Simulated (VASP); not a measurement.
# H6Pt in VASP: single point with PBEsol

Aim: the single point of H6Pt with PBEsol.

Everything below comes from runs of VASP 6.6.1. Logs are shortened: lines on timing, memory, paths and dates and some standing lists are left out, and cuts for length are marked.

## Step 1: The cell of the first run

The cell holds a sublattice, 7 atoms: a = 5.133 Å, b = 5.133 Å, c = 5.133 Å, α = 60.00°, β = 60.00°, γ = 60.00°.

## Step 2: Single point, PBEsol, collinear spin

Contents of INCAR:

```
SYSTEM = H6Pt
ALGO = Normal
EDIFF = 1E-6
ENCUT = 400
GGA = PS
GGA_COMPAT = .FALSE.
ISIF = 2
ISMEAR = 0
ISPIN = 2
LASPH = .TRUE.
LCHARG = .FALSE.
LMAXMIX = 4
LORBIT = 11
LREAL = .FALSE.
LWAVE = .FALSE.
MAGMOM = 1 1 1 1 1 1 0
NBANDS = 21
NELM = 200
PREC = Accurate
SIGMA = 0.1
```

Contents of KPOINTS:

```
k-points
0
G
  8 8 8
  0 0 0
```

Contents of POSCAR:

```
H6Pt
1.0
    0.0000000000      3.6293159500      3.6293159500
    3.6293159500      0.0000000000      3.6293159500
    3.6293159500      3.6293159500      0.0000000000
H Pt
6 1
Direct
    0.7744643500      0.7744643500      0.2255356500
    0.2255356500      0.7744643500      0.2255356500
    0.7744643500      0.2255356500      0.2255356500
    0.2255356500      0.2255356500      0.7744643500
    0.7744643500      0.2255356500      0.7744643500
    0.2255356500      0.7744643500      0.7744643500
    0.0000000000      0.0000000000      0.0000000000
```

Potentials or basis: VASP PAW PBE potentials, release 64 (H, Pt).

Command:

```
> cat potpaw_PBE.64/H/POTCAR potpaw_PBE.64/Pt/POTCAR > POTCAR
> mpirun -np 1 vasp_std > vasp.out
```

OUTCAR:

```text
SYSTEM = H6Pt
   EDIFF = 1E-6
   ENCUT = 400
   GGA = PS
   ISIF = 2
   ISMEAR = 0
   ISPIN = 2
   LASPH = .TRUE.
   LORBIT = 11
   LREAL = .FALSE.
   NELM = 200
   PREC = Accurate

 ion  position               nearest neighbor table
   1  0.774  0.774  0.226-   7 1.64
   2  0.226  0.774  0.226-   7 1.64
   3  0.774  0.226  0.226-   7 1.64
   4  0.226  0.226  0.774-   7 1.64
   5  0.774  0.226  0.774-   7 1.64
   6  0.226  0.774  0.774-   7 1.64
   7  0.000  0.000  0.000-   1 1.64   2 1.64   3 1.64   4 1.64   5 1.64   6 1.64

  LATTYP: Found a face centered cubic cell.
 ALAT       =     7.2586319000

  Lattice vectors:

 A1 = (   0.0000000000,   3.6293159500,   3.6293159500)
 A2 = (   3.6293159500,   0.0000000000,   3.6293159500)
 A3 = (   3.6293159500,   3.6293159500,   0.0000000000)

Analysis of symmetry for initial positions (statically):
=====================================================================
 Subroutine PRICEL returns:
 Original cell was already a primitive cell.

 Routine SETGRP: Setting up the symmetry group for a
 face centered cubic supercell.

 Subroutine GETGRP returns: Found 48 space group operations
 (whereof 48 operations were pure point group operations)
 out of a pool of 48 trial point group operations.

The static configuration has the point symmetry O_h .

Analysis of symmetry for dynamics (positions and initial velocities):
=====================================================================
 Subroutine PRICEL returns:
 Original cell was already a primitive cell.

 Routine SETGRP: Setting up the symmetry group for a
 face centered cubic supercell.

 Subroutine GETGRP returns: Found 48 space group operations
 (whereof 48 operations were pure point group operations)
 out of a pool of 48 trial point group operations.

The dynamic configuration has the point symmetry O_h .

Analysis of structural, dynamic, and magnetic symmetry:
=====================================================================
 Subroutine PRICEL returns:
 Original cell was already a primitive cell.

 Routine SETGRP: Setting up the symmetry group for a
 face centered cubic supercell.

 Subroutine GETGRP returns: Found 48 space group operations
 (whereof 48 operations were pure point group operations)
 out of a pool of 48 trial point group operations.

The overall configuration has the point symmetry O_h .

 Subroutine INISYM returns: Found 48 space group operations
 (whereof 48 operations are pure point group operations),
 and found     1 'primitive' translations

----------------------------------------------------------------------------------------

                                     Primitive cell

  volume of cell :      95.6102

  direct lattice vectors                    reciprocal lattice vectors
     0.000000000  3.629315950  3.629315950    -0.137767008  0.137767008  0.137767008
     3.629315950  0.000000000  3.629315950     0.137767008 -0.137767008  0.137767008
     3.629315950  3.629315950  0.000000000     0.137767008  0.137767008 -0.137767008

  length of vectors
     5.132627839  5.132627839  5.132627839     0.238619458  0.238619458  0.238619458

  position of ions in fractional coordinates (direct lattice)
     0.774464350  0.774464350  0.225535650
     0.225535650  0.774464350  0.225535650
     0.774464350  0.225535650  0.225535650
     0.225535650  0.225535650  0.774464350
     0.774464350  0.225535650  0.774464350
     0.225535650  0.774464350  0.774464350
     0.000000000  0.000000000  0.000000000

  ion indices of the primitive-cell ions
   primitive index   ion index
                 1           1
                 2           2
                 3           3
                 4           4
                 5           5
                 6           6
                 7           7

[... 29 lines left out ...]
  0.125000  0.000000  0.000000      8.000000
  0.250000  0.000000  0.000000      8.000000
  0.375000  0.000000  0.000000      8.000000
  0.500000  0.000000  0.000000      4.000000
  0.125000  0.125000  0.000000      6.000000
[... 16 lines left out ...]
  0.500000  0.250000  0.125000     48.000000
 -0.375000  0.250000  0.125000     24.000000
 [... further k-points ...]
   k-points           NKPTS =     29   k-points in BZ     NKDIM =     29   number of bands    NBANDS=     21
   number of dos      NEDOS =    301   number of ions     NIONS =      7
   total plane-waves  NPLWV =  46656
   dimension x,y,z NGX =    36 NGY =   36 NGZ =   36
   dimension x,y,z NGXF=    72 NGYF=   72 NGZF=   72
   ions per type =               6   1
   NGX,Y,Z   is equivalent  to a cutoff of  11.66, 11.66, 11.66 a.u.
   NGXF,Y,Z  is equivalent  to a cutoff of  23.32, 23.32, 23.32 a.u.
 SYSTEM =  H6Pt
   PREC   = accura    normal or accurate (medium, high low for compatibility)
   ISTART =      0    job   : 0-new  1-cont  2-samecut
   ICHARG =      2    charge: 1-file 2-atom 10-const
   ISPIN  =      2    spin polarized calculation?
   LNONCOLLINEAR =      F non collinear calculations
   LSORBIT =      F    spin-orbit coupling
   LASPH  =      T    aspherical Exc in radial PAW
   ENCUT  =  400.0 eV  29.40 Ry    5.42 a.u.   8.37  8.37  8.37*2*pi/ulx,y,z
   NELM   =    200;   NELMIN=  2; NELMDL= -5     # of ELM steps
   EDIFF  = 0.1E-05   stopping-criterion for ELM
   LREAL  =      F    real-space projection
   EDIFFG = 0.1E-04   stopping-criterion for IOM
   NSW    =      0    number of steps for IOM
   IBRION =     -1    ionic relax: 0-MD 1-quasi-New 2-CG
   NFREE  =      0    steps in history (QN), initial steepest desc. (CG)
   ISIF   =      2    stress and relaxation
   ISYM   =      2    0-nonsym 1-usesym 2-fastsym
   POTIM  = 0.5000    time-step for ionic-motion
   TEBEG  =    0.0;   TEEND  =   0.0 temperature during run
   PSTRESS=    0.0 pullay stress
   NELECT =      16.0000    total number of electrons
   NUPDOWN=      -1.0000    fix difference up-down
   EMIN   =  10.00;   EMAX   =-10.00  energy-range for DOS
   EFERMI =   0.00;   METHOD = LEGACY
   ISMEAR =     0;   SIGMA  =   0.10  broadening in eV -4-tet -1-fermi 0-gaus
   EFERMI_NEDOS =   21; number of points for ismear=-14 and -15
   IALGO  =     38    algorithm
   IMIX   =      4    mixing-type and parameters
     AMIX     =   0.40;   BMIX     =  1.00
     AMIX_MAG =   1.60;   BMIX_MAG =  1.00
  volume/ion in A,a.u.               =      13.66        92.17
  Fermi-wavevector in a.u.,A,eV,Ry     =   0.902153  1.704821 11.073503  0.813879
  Thomas-Fermi vector in A             =   2.025321
   LORBIT       =     11    0 simple, 1 ext, 2 COOP (PROOUT), +10 PAW based schemes
   GGA     = PS    functional components
   LHFCALC =     F    Hartree Fock is set to
   AEXX    =    0.0000 exact exchange contribution
   IVDW    =     0    specifies the selected vdW correction
   LEPSILON=     F    determine dielectric tensor
   LRPA    =     F    only Hartree local field effects (RPA)
 spin polarized calculation
 Gauss-broadening in eV      SIGMA  =   0.10
  energy-cutoff  :      400.00
  volume of cell :       95.61
 maximum number of plane-waves:      1807
 NGX is ok and might be reduce to    36

 number of electron      15.9999997 magnetization       2.0000019

 Free energy of the ion-electron system (eV)
  ---------------------------------------------------
  ext. energy  EPLUGINS =         0.00000000
  ---------------------------------------------------
  free energy    TOTEN  =       -21.70523512 eV

  energy without entropy =      -21.69899042  energy(sigma->0) =      -21.70211277

 E-fermi :  -3.1056     XC(G=0):  -6.8825

 val. band max:       -3.1127882706   @ k =  -0.2500   0.3750   0.1250
 cond. band min:      -3.0871506134   @ k =   0.2500   0.1250   0.0000
 fundamental gap:      0.0256376573
 Fermi energy:        -3.1055791765

 spin component 1

 k-point     1 :       0.0000    0.0000    0.0000
  band No.  band energies     occupation
      1      -9.1837      1.00000
      2      -7.9377      1.00000
      3      -7.9377      1.00000
      4      -4.4400      1.00000
      5      -4.4400      1.00000
      6      -4.4400      1.00000
[... 541 lines left out ...]
     19      11.1562      0.00000
     20      11.4683      0.00000

 [... further k-points ...]

 spin component 2

 k-point     1 :       0.0000    0.0000    0.0000
  band No.  band energies     occupation
      1      -8.2700      1.00000
      2      -7.3212      1.00000
      3      -7.3211      1.00000
      4      -4.3372      1.00000
      5      -4.3372      1.00000
      6      -4.3372      1.00000
[... 541 lines left out ...]
     19      11.8574      0.00000
     20      12.1712      0.00000

 [... further k-points ...]

 [bands above 20 left out]

------------------------ aborting loop because EDIFF is reached ----------------------------------------

  FORCE on cell =-STRESS in cart. coord.  units (eV):
  Direction    XX          YY          ZZ          XY          YZ          ZX
  --------------------------------------------------------------------------------------
  -------------------------------------------------------------------------------------
  Total       -0.7402055     -0.7402055     -0.7402055     -0.0000000     -0.0000000     -0.0000000
  in kB      -12.4039083    -12.4039083    -12.4039083     -0.0000000     -0.0000000     -0.0000000
  external PRESSURE =     -12.4039083 kB  Pullay stress =       0.0000000 kB

 VOLUME and BASIS-vectors are now :
 -----------------------------------------------------------------------------
  energy-cutoff  :      400.00
  volume of cell :       95.61
      direct lattice vectors                 reciprocal lattice vectors
     0.000000000  3.629315950  3.629315950    -0.137767008  0.137767008  0.137767008
     3.629315950  0.000000000  3.629315950     0.137767008 -0.137767008  0.137767008
     3.629315950  3.629315950  0.000000000     0.137767008  0.137767008 -0.137767008

 POSITION                                       TOTAL-FORCE (eV/Angst)
 -----------------------------------------------------------------------------------
      3.62932      3.62932      5.62155         0.000000      0.000000     -0.247572
      3.62932      1.63708      3.62932         0.000000      0.247572      0.000000
      1.63708      3.62932      3.62932         0.247572      0.000000      0.000000
      3.62932      3.62932      1.63708         0.000000      0.000000      0.247572
      3.62932      5.62155      3.62932         0.000000     -0.247572      0.000000
      5.62155      3.62932      3.62932        -0.247572      0.000000      0.000000
      0.00000      0.00000      0.00000        -0.000000      0.000000     -0.000000
 -----------------------------------------------------------------------------------
    total drift:                                0.000000     -0.000000      0.000000

  FREE ENERGIE OF THE ION-ELECTRON SYSTEM (eV)
  ---------------------------------------------------
  free  energy   TOTEN  =       -21.7052351215 eV

  energy  without entropy=      -21.6989904186  energy(sigma->0) =      -21.70211277

 total charge

# of ion       s       p       d       tot
------------------------------------------
    1        0.465   0.018   0.000   0.483
    2        0.465   0.018   0.000   0.483
    3        0.465   0.018   0.000   0.483
    4        0.465   0.018   0.000   0.483
    5        0.465   0.018   0.000   0.483
    6        0.465   0.018   0.000   0.483
    7        0.847   0.818   8.226   9.892
--------------------------------------------------
tot          3.638   0.924   8.226  12.789

 magnetization (x)

# of ion       s       p       d       tot
------------------------------------------
    1        0.145   0.001   0.000   0.146
    2        0.145   0.001   0.000   0.146
    3        0.145   0.001   0.000   0.146
    4        0.145   0.001   0.000   0.146
    5        0.145   0.001   0.000   0.146
    6        0.145   0.001   0.000   0.146
    7       -0.012   0.439  -0.086   0.341
--------------------------------------------------
tot          0.859   0.445  -0.086   1.218
```

Run time: 77 s. Hardware: 1 thread of Intel Xeon 8481C, shared host; peak memory 0.27 GiB.

Results:

```yaml
Free_energy: -21.7052 eV
Pressure: -1.2 GPa
Largest_force: 0.248 eV/Å
Band_gap_on_the_k_mesh: zero (filled and empty bands overlap)
Net_moment: 2.00 μB per cell
Site_moments: H +0.15; Pt +0.34 μB
Valence_electrons_inside_the_program's_atomic_spheres: H 0.48; Pt 9.89
```

Forces in eV/Å, atoms in the order of the input:
```
H    0.000  0.000 -0.248
H    0.000  0.248  0.000
H    0.248  0.000  0.000
H    0.000  0.000  0.248
H    0.000 -0.248  0.000
H   -0.248  0.000  0.000
Pt   0.000  0.000  0.000
```

Caveat: the PAW data sets were made with another functional, which shifts forces and pressure a little; spin-orbit coupling is left out, which moves the levels of the heavy elements.

The gap in the log of VASP goes by the Fermi energy; the results here count the filled bands.